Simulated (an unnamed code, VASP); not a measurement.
# One calculation of MoH3, two programs

Contents of INCAR:

```
PREC = Accurate ; ENCUT = 600
EDIFF = 1E-6 ; ISMEAR = 0
SIGMA = 0.1 ; LREAL = False
LASPH = True ; NELM = 150
ALGO = Normal ; ISIF = 3
LWAVE = False ; LCHARG = False
ISPIN = 2 ; MAGMOM = 0 0 0 0.83
LORBIT = 11 ; LMAXMIX = 4
GGA = PE ; IBRION = 2
NSW = 100 ; EDIFFG = -0.01
```

KPOINTS

```
regular mesh
0
Gamma
  16 16 16
```

POSCAR

```
MoH3
1.0
    2.9071968819      0.0000000000      0.0000000000
    0.0000000000      2.9071968819      0.0000000000
    0.0000000000      0.0000000000      2.9071968819
H Mo
3 1
Direct
    0.5000000000      0.0000000000      0.0000000000
    0.0000000000      0.5000000000      0.0000000000
    0.0000000000      0.0000000000      0.5000000000
    0.5000000000      0.5000000000      0.5000000000
```

Input for the unnamed code:

```yaml
crystal:
  lattice:
    - [2.9071968819, 0.0, 0.0]
    - [0.0, 2.9071968819, 0.0]
    - [0.0, 0.0, 2.9071968819]
  atoms:
    - { symbol: H, position: [0.5, 0.0, 0.0] }
    - { symbol: H, position: [0.0, 0.5, 0.0] }
    - { symbol: H, position: [0.0, 0.0, 0.5] }
    - { symbol: Mo, position: [0.5, 0.5, 0.5], spin: 0.83 }
basis:
  ecutwfc: 420
kpoints:
  mp_grid: { grid: [16, 16, 16] }
hamiltonian:
  xc: pbe
scf:
  occupations: { method: gaussian, width: 0.1 }
output:
  forces: true
  stress: true
  eigenvalues: true
  populations: true
magnetization:
  spin_polarized: true
relax:
  adjacent_minimum: "off"
  f_tol: 0.01
  max_steps: 80
  cell: { stress_tol: 0.05 }
```

Change from the starting cell: species swapped into the AlPt3 type (P4/mbm, No. 127).

Alike in both runs: task relaxation of cell and atoms; functional PBE; k mesh 16 × 16 × 16; occupations gaussian, width 0.1 eV; collinear spin.

```csv
,VASP,unnamed code
version,VASP 6.6.1,unnamed code
potentials or method,"VASP PAW PBE potentials, release 64 (H, Mo_sv)","scalar-relativistic, plane waves, PAW"
plane-wave cutoff (eV),600,420
valence electrons in the cell,17,17
```

|  | VASP | unnamed code | unnamed code less VASP |
| --- | --- | --- | --- |
| gap on the k mesh at the Fermi level, each at its own relaxed structure (eV) | none | none | - |
| net moment per atom (μB) | 0.25 | 0.25 | 0.000 |
| size of the moment on the site where the two differ most (μB) | 0.92 | 0.57 | -0.344 |
| relaxed volume (Å³/atom) | 6.21 | 6.20 | -0.004 |
| relaxed length of the cell vector where the two differ most in proportion (Å) | 2.917 | 2.917 | -0.0007 |

Site moments also hang on the region over which each program counts them. A gap of «none» marks a metal or a gap that the smearing closes.

How long it took:

|  | unnamed code | VASP |
| --- | --- | --- |
| wall time | 38 s | not given |
| run on | 1 thread | 1 core |
| processor | Intel Xeon at 2.7 GHz | Intel Xeon 8259CL |
| launch command | `dft run input.yaml --threads 1 --pin off --max-ram 2560MiB --backend cpu --events-out ev --progress --plain --runs-dir out` | `mpirun -np 1 vasp_std > vasp.out` |

Each run was timed once on a shared host, so it is rough. The unnamed code's time covers its whole relaxation, of 4 steps. The unnamed code was a development build.
